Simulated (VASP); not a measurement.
# Ir (R-3m) in VASP: single point with LDA

Aim: the single point of Ir with LDA.

Program: VASP 6.6.1. These are calculated values, not measurements. Logs are shortened: lines on timing, memory, paths and dates and some standing lists are left out, and cuts for length are marked.

## Step 1: The cell of the first run

The structure is trigonal, space group R-3m (No. 166). The conventional cell has a = 2.715 Å, b = 2.715 Å, c = 13.300 Å, α = 90.00°, β = 90.00°, γ = 120.00°. Within 3.5 Å of Ir (site symmetry 3m) lie 12 Ir at 2.67 to 2.76 Å.

## Step 2: Single point, LDA (atoms displaced along a vibrational mode)

The input, INCAR:

```
SYSTEM = Ir
  PREC = Accurate
  ENCUT = 520
  EDIFF = 1E-6
  ISMEAR = 0
  SIGMA = 0.15
  LREAL = .FALSE.
  LASPH = .TRUE.
  NELM = 100
  ALGO = Fast
  ISIF = 2
  LWAVE = .FALSE.
  LCHARG = .FALSE.
  NBANDS = 16
  ISYM = 0
  KPAR = 4
```

The input, KPOINTS:

```
regular mesh
0
G
  24 24 20
  0 0 0
```

The input, POSCAR:

```
Ir
1.0
    0.0000000000     -1.9197000000     -1.9197000000
   -1.9197000000      0.0000000000     -1.9197000000
    1.9197000000      1.9197000000     -3.8394000000
Ir
2
Direct
    0.5022539034      0.5022539034      0.4932331195
   -0.0022539034     -0.0022539034      0.0067668805
```

Potentials or basis: VASP PAW LDA potentials, release 64 (Ir).

Started as:

```sh
cat potpaw_LDA.64/Ir/POTCAR > POTCAR
mpirun -np 4 vasp_std > vasp.out
```

OUTCAR:

```text
SYSTEM = Ir
   PREC = Accurate
   ENCUT = 520
   EDIFF = 1E-6
   ISMEAR = 0
   LREAL = .FALSE.
   LASPH = .TRUE.
   NELM = 100
   ISIF = 2
   ISYM = 0

 ion  position               nearest neighbor table
   1  0.502  0.502  0.493-   2 2.67   2 2.67   2 2.67   2 2.76   2 2.76   2 2.76
   2  0.998  0.998  0.007-   1 2.67   1 2.67   1 2.67   1 2.76   1 2.76   1 2.76

IMPORTANT INFORMATION: All symmetrisations will be switched off!
NOSYMM: (Re-)initialisation of all symmetry stuff for point group C_1.

----------------------------------------------------------------------------------------

                                     Primitive cell

  volume of cell :      28.2983

  direct lattice vectors                    reciprocal lattice vectors
     0.000000000 -1.919700000 -1.919700000     0.130228682 -0.390686045 -0.130228682
    -1.919700000  0.000000000 -1.919700000    -0.390686045  0.130228682 -0.130228682
     1.919700000  1.919700000 -3.839400000     0.130228682  0.130228682 -0.130228682

  length of vectors
     2.714865776  2.714865776  4.702285459     0.431919674  0.431919674  0.225562693

  position of ions in fractional coordinates (direct lattice)
     0.502253903  0.502253903  0.493233119
     0.997746097  0.997746097  0.006766881

  ion indices of the primitive-cell ions
   primitive index   ion index
                 1           1
                 2           2

----------------------------------------------------------------------------------------

 KPOINTS: regular mesh

Automatic generation of k-mesh.
 Grid dimensions read from file:
 generate k-points for:   24   24   20

 Generating k-lattice:

  Cartesian coordinates                     Fractional coordinates (reciprocal lattice)
     0.005426195 -0.016278585 -0.005426195     0.041666667  0.000000000 -0.000000000
    -0.016278585  0.005426195 -0.005426195     0.000000000  0.041666667 -0.000000000
     0.006511434  0.006511434 -0.006511434     0.000000000  0.000000000  0.050000000

  Length of vectors
     0.017996653  0.017996653  0.011278135

  Shift w.r.t. Gamma in fractional coordinates (k-lattice)
     0.000000000  0.000000000  0.000000000

 -----------------------------------------------------------------------------
|                                                                             |
|           W    W    AA    RRRRR   N    N  II  N    N   GGGG   !!!           |
|           W    W   A  A   R    R  NN   N  II  NN   N  G    G  !!!           |
|           W    W  A    A  R    R  N N  N  II  N N  N  G       !!!           |
|           W WW W  AAAAAA  RRRRR   N  N N  II  N  N N  G  GGG   !            |
|           WW  WW  A    A  R   R   N   NN  II  N   NN  G    G                |
[... 70 lines left out ...]
   NFREE  =      0    steps in history (QN), initial steepest desc. (CG)
   ISIF   =      2    stress and relaxation
   ISYM   =      0    0-nonsym 1-usesym 2-fastsym
   POTIM  = 0.5000    time-step for ionic-motion
   TEBEG  =    0.0;   TEEND  =   0.0 temperature during run
   PSTRESS=    0.0 pullay stress
   NELECT =      18.0000    total number of electrons
   NUPDOWN=      -1.0000    fix difference up-down
   EMIN   =  10.00;   EMAX   =-10.00  energy-range for DOS
   EFERMI =   0.00;   METHOD = LEGACY
   ISMEAR =     0;   SIGMA  =   0.15  broadening in eV -4-tet -1-fermi 0-gaus
   EFERMI_NEDOS =   21; number of points for ismear=-14 and -15
   IALGO  =     68    algorithm
   IMIX   =      4    mixing-type and parameters
     AMIX     =   0.40;   BMIX     =  1.00
     AMIX_MAG =   1.60;   BMIX_MAG =  1.00
  volume/ion in A,a.u.               =      14.15        95.48
  Fermi-wavevector in a.u.,A,eV,Ry     =   1.407923  2.660589 26.970118  1.982248
  Thomas-Fermi vector in A             =   2.530133
   LORBIT       =      0    0 simple, 1 ext, 2 COOP (PROOUT), +10 PAW based schemes
   GGA     = CA    functional components
   LHFCALC =     F    Hartree Fock is set to
   AEXX    =    0.0000 exact exchange contribution
   IVDW    =     0    specifies the selected vdW correction
   LEPSILON=     F    determine dielectric tensor
   LRPA    =     F    only Hartree local field effects (RPA)
 non-spin polarized calculation
 RMM-DIIS sequential band-by-band and
 Gauss-broadening in eV      SIGMA  =   0.15
  energy-cutoff  :      520.00
  volume of cell :       28.30
 maximum number of plane-waves:       780
   NGX = 11   NGY = 11   NGZ = 17

 number of electron      18.0000002 magnetization

 Free energy of the ion-electron system (eV)
  ---------------------------------------------------
  ext. energy  EPLUGINS =         0.00000000
  ---------------------------------------------------
  free energy    TOTEN  =       -20.62782339 eV

  energy without entropy =      -20.60732295  energy(sigma->0) =      -20.61757317

 E-fermi :  10.3044     XC(G=0): -14.1365

 val. band max:       10.3035631109   @ k =   0.3750   0.3750   0.1000
 cond. band min:      10.3047267398   @ k =  -0.3750   0.0833   0.3000
 fundamental gap:      0.0011636288
 Fermi energy:        10.3043996484

 k-point     1 :       0.0000    0.0000    0.0000
  band No.  band energies     occupation
      1      -0.7990      2.00000
      2       2.1803      2.00000
      3       6.2883      2.00000
      4       6.2883      2.00000
      5       6.3729      2.00000
      6       6.3730      2.00000
[... 433 lines left out ...]
      3       4.6305      2.00000
      4       4.9380      2.00000
      5       6.2599      2.00000
      6       6.5723      2.00000
[... 8 lines left out ...]
     15      22.9763      0.00000
     16      27.1782      0.00000

 [... further k-points ...]

------------------------ aborting loop because EDIFF is reached ----------------------------------------

  FORCE on cell =-STRESS in cart. coord.  units (eV):
  Direction    XX          YY          ZZ          XY          YZ          ZX
  --------------------------------------------------------------------------------------
  -------------------------------------------------------------------------------------
  Total       -0.9416579     -0.9416561     -0.9412793      0.0452102     -0.0442228     -0.0442240
  in kB      -53.3142909    -53.3141916    -53.2928578      2.5596848     -2.5037853     -2.5038522
  external PRESSURE =     -53.3071135 kB  Pullay stress =       0.0000000 kB

 VOLUME and BASIS-vectors are now :
 -----------------------------------------------------------------------------
  energy-cutoff  :      520.00
  volume of cell :       28.30
      direct lattice vectors                 reciprocal lattice vectors
     0.000000000 -1.919700000 -1.919700000     0.130228682 -0.390686045 -0.130228682
    -1.919700000  0.000000000 -1.919700000    -0.390686045  0.130228682 -0.130228682
     1.919700000  1.919700000 -3.839400000     0.130228682  0.130228682 -0.130228682

 POSITION                                       TOTAL-FORCE (eV/Angst)
 -----------------------------------------------------------------------------------
     -0.01732     -0.01732     -3.82207         0.471823      0.471822     -0.471977
     -1.90238     -1.90238     -3.85673        -0.471823     -0.471822      0.471977
 -----------------------------------------------------------------------------------
    total drift:                               -0.000000      0.000000      0.000001

  FREE ENERGIE OF THE ION-ELECTRON SYSTEM (eV)
  ---------------------------------------------------
  free  energy   TOTEN  =       -20.6278233870 eV

  energy  without entropy=      -20.6073229513  energy(sigma->0) =      -20.61757317
```

stdout:

```text
POSCAR found type information on POSCAR Ir
 POSCAR found :  1 types and       2 ions
 scaLAPACK will be used
 LDA part: xc-table for (Slater(with rela. corr.)+CA(PZ))
 , standard interpolation
 -----------------------------------------------------------------------------
|                                                                             |
|           W    W    AA    RRRRR   N    N  II  N    N   GGGG   !!!           |
|           W    W   A  A   R    R  NN   N  II  NN   N  G    G  !!!           |
|           W    W  A    A  R    R  N N  N  II  N N  N  G       !!!           |
|           W WW W  AAAAAA  RRRRR   N  N N  II  N  N N  G  GGG   !            |
|           WW  WW  A    A  R   R   N   NN  II  N   NN  G    G                |
|           W    W  A    A  R    R  N    N  II  N    N   GGGG   !!!           |
|                                                                             |
|     Your reciprocal lattice and k-lattice belong to different lattice       |
|     classes:                                                                |
|                                                                             |
|        The reciprocal lattice is rhombohedral (trigonal),                   |
|        whereas your k-lattice is base-centered monoclinic.                  |
|                                                                             |
|     Results are often still useful ...                                      |
|                                                                             |
 -----------------------------------------------------------------------------

 POSCAR, INCAR and KPOINTS ok, starting setup
 FFT: planning ... GRIDC
 FFT: planning ... GRID_SOFT
 FFT: planning ... GRID
 WAVECAR not read
 entering main loop
```

It took 25 min on 4 MPI ranks of Oxide Virtual Turin-like, shared host; peak memory 2 GiB.

Results:

```yaml
Free_energy: -20.6278 eV
Pressure: -5.3 GPa
Largest_force: 0.817 eV/Å
Band_gap_on_the_k_mesh: zero (bands 9 and 10 overlap by 2.88 eV)
```

Forces on the atoms (eV/Å):
```
Ir   0.472  0.472 -0.472
Ir  -0.472 -0.472  0.472
```

Caveat: the cell differs from its parent crystal (atoms displaced along a vibrational mode); the cell stands under tension; spin-orbit coupling is left out, which moves the levels of the heavy elements.
